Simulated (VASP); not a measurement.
Set up this calculation in VASP 6.6.1, as the native input.

```yaml
Task: single point
Functional: PBE
Dispersion: D3(BJ)
Potentials_or_basis: VASP PAW PBE potentials, release 64 (C, N, H)
Cutoff: 520 eV
k_mesh: 1 × 1 × 1
Occupations: fermi-dirac, width 0.05 eV
Spin: no spin polarisation
Dipole_correction: no
Further_INCAR_settings: LREAL = Auto; ALGO = Normal; EDIFF = 1e-06; NBANDS = 72
```

The structure of H3C2N lies in POSCAR:

```
H3C2N
1.0
    8.0517480000      0.0000000000      0.0000000000
    0.0000000000      8.0517480000      0.0000000000
    0.0000000000      0.0000000000      8.0517480000
C N H
12 6 18
Direct
    0.6805727154      0.7348093855      0.2033844080
    0.6695067953      0.5419195931      0.2844599707
    0.2596082242      0.2261744903      0.9541530609
    0.3341883030     -0.0090166756      0.9544262935
    0.7089019676      0.3739312259      0.8034777045
    0.8258827773      0.2842488364      0.8793494282
    0.0595771254      0.2953023368      0.4041731063
    0.2402211296      0.2912535266      0.5399324470
    0.6194182928     -0.0926258497      0.4390351014
    0.5140622881      0.0701462589      0.5339710085
    0.2631229889      0.6507903625      0.8329744051
    0.1743844939      0.6746485359      0.5886423669
    0.3706648544      0.5822089812      0.3824759543
    0.3076847413     -0.0482007137      1.1878290279
    0.9467633612      0.4635515170      0.9349398416
    0.5083989216      0.2891297641      0.5800231204
    0.5165958994     -0.0032042732      0.7477134158
    0.0040736496      0.7481108450      0.7186514034
    0.7983359638      1.0413763570      0.0977303314
    0.7984725801      0.5301457522      0.1945291879
    0.6697800279      1.0250196603      0.1252398858
    0.3012016770      0.2780017457      1.3574567907
   -0.7179559022      0.6307201865      0.7096844064
    0.0140093803      0.1724346067      1.2379423698
    0.7219922929      0.8515045429      0.9800853181
    0.2402956476      0.5325551669      1.2722206408
    1.0577827324     -0.0300431658      1.0167730038
    0.2256777038      0.3401124824      0.2102400622
    0.2404198442      0.1659391228      0.5253890211
    0.3038967439      0.9081630473      0.5006490516
    0.3156333258      0.1957338953      0.5151303791
    1.0710717722      0.1798864048      0.5495080075
    0.4082715952      0.1416711005      0.3534636206
   -0.0286521635      0.4308505433      1.1489306421
    0.1017046236      0.2862111432      1.1528304165
    0.6603410837      0.4627442389      0.9449873493
```

These files were run (other wordings do the same):

INCAR

```
ALGO     = Normal         # electronic algorithm
EDIFF    = 1E-6           # SCF threshold, eV
ENCUT    = 520            # plane-wave cutoff, eV
GGA      = PE             # functional
GGA_COMPAT= False        
ISIF     = 2              # what is computed and relaxed
ISMEAR   = -1             # smearing method
IVDW     = 12             # dispersion correction
LASPH    = True           # aspherical terms in the spheres
LCHARG   = False          # write CHGCAR
LREAL    = Auto         
LWAVE    = False          # write WAVECAR
NBANDS   = 72             # bands
NELM     = 120            # most SCF steps
PREC     = Accurate       # precision mode
SIGMA    = 0.05           # smearing width, eV
```

KPOINTS

```
k-points
0
Gamma
  1 1 1
```

Potentials or basis: VASP PAW PBE potentials, release 64 (C, N, H).

Command:

```console
$ cat potpaw_PBE.64/C/POTCAR potpaw_PBE.64/N/POTCAR potpaw_PBE.64/H/POTCAR > POTCAR
$ mpirun -np 1 vasp_gam > vasp.out
```

It gave:

The pressure is -13.5 GPa. The largest force is 11.942 eV/Å and the dispersion energy per atom is -0.069 eV.

Caveat: the k points lie up to 0.78 Å⁻¹ apart.

Run time: 86 s on 1 thread of Intel Xeon 8481C (shared host), peak memory 0.53 GiB.
